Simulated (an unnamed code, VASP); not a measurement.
# Mg2Te3O: VASP beside the unnamed code

INCAR

```
PREC = Accurate
ENCUT = 600
EDIFF = 1E-6
ISMEAR = 0
SIGMA = 0.1
LREAL = False
LASPH = True
NELM = 100
ALGO = Normal
ISIF = 3
LWAVE = False
LCHARG = False
GGA = PE
IBRION = 2
NSW = 100
EDIFFG = -0.01
```

The input KPOINTS:

```
regular mesh
0
Gamma
  6 6 10
```

POSCAR

```
Mg2Te3O
1.0
    3.7609937161     -5.9311440799      0.0000000000
    3.7609937161      5.9311440799      0.0000000000
    0.0000000000      0.0000000000      4.3445975286
Mg Te O
2 3 1
Direct
    0.7290617303      0.7290617303      0.5000000000
    0.2709382697      0.2709382697      0.5000000000
    0.6830651363      0.3169348637      0.5000000000
    0.3169348637      0.6830651363      0.5000000000
    0.0000000000      0.0000000000      0.0000000000
    0.0000000000      0.0000000000      0.5000000000
```

Input for the unnamed code:

```yaml
crystal:
  lattice:
    - [3.7609937161, -5.9311440799, 0.0]
    - [3.7609937161, 5.9311440799, 0.0]
    - [0.0, 0.0, 4.3445975286]
  atoms:
    - { symbol: Mg, position: [0.7290617303, 0.7290617303, 0.5] }
    - { symbol: Mg, position: [0.2709382697, 0.2709382697, 0.5] }
    - { symbol: Te, position: [0.6830651363, 0.3169348637, 0.5] }
    - { symbol: Te, position: [0.3169348637, 0.6830651363, 0.5] }
    - { symbol: Te, position: [0.0, 0.0, 0.0] }
    - { symbol: O, position: [0.0, 0.0, 0.5] }
basis:
  ecutwfc: 420
kpoints:
  mp_grid: { grid: [6, 6, 10] }
hamiltonian:
  xc: pbe
scf:
  occupations: { method: gaussian, width: 0.1 }
output:
  forces: true
  stress: true
  eigenvalues: true
  write_density: true
  write_potential: true
  elf: true
  volumetric_format: npy
relax:
  adjacent_minimum: "off"
  f_tol: 0.01
  max_steps: 80
  cell: { stress_tol: 0.05 }
```

Alike in both runs: task relaxation of cell and atoms; functional PBE; k mesh 6 × 6 × 10; occupations gaussian, width 0.1 eV; no spin polarisation.

```csv
,VASP,unnamed code
version,VASP 6.6.1,unnamed code
potentials or method,"VASP PAW PBE potentials, release 64 (Mg, Te, O)","scalar-relativistic, plane waves, PAW"
plane-wave cutoff (eV),600,420
valence electrons in the cell,28,74
```

```tsv
	VASP	unnamed code	unnamed code less VASP
gap on the k mesh at the Fermi level, each at its own relaxed structure (eV)	none	none	-
relaxed volume (Å³/atom)	31.89	32.03	+0.144
relaxed length of the cell vector where the two differ most in proportion (Å)	4.345	4.353	+0.0080
```

A gap of «none» marks a metal or a gap that the smearing closes. VASP's potentials hold 28 valence electrons a cell and the unnamed code's 74, so a difference there can come from the potentials and not from the codes.

Neither program's run includes spin-orbit coupling.

How long it took:

|  | VASP | unnamed code |
| --- | --- | --- |
| wall time | not given | 7.1 min |
| run on | 1 core | 1 thread |
| processor | Intel Xeon Platinum 8488C (Sapphire Rapids) | AMD EPYC (Zen 3) |
| launch command | `mpirun -np 1 vasp_std > vasp.out` | `dft run input.yaml --threads 1 --pin off --max-ram 2560MiB --backend cpu --events-out ev --progress --plain --runs-dir out` |

Each time is that of a single run on a shared host, so it is rough. The unnamed code's time covers its whole relaxation, of 6 steps. The unnamed code was a development build.
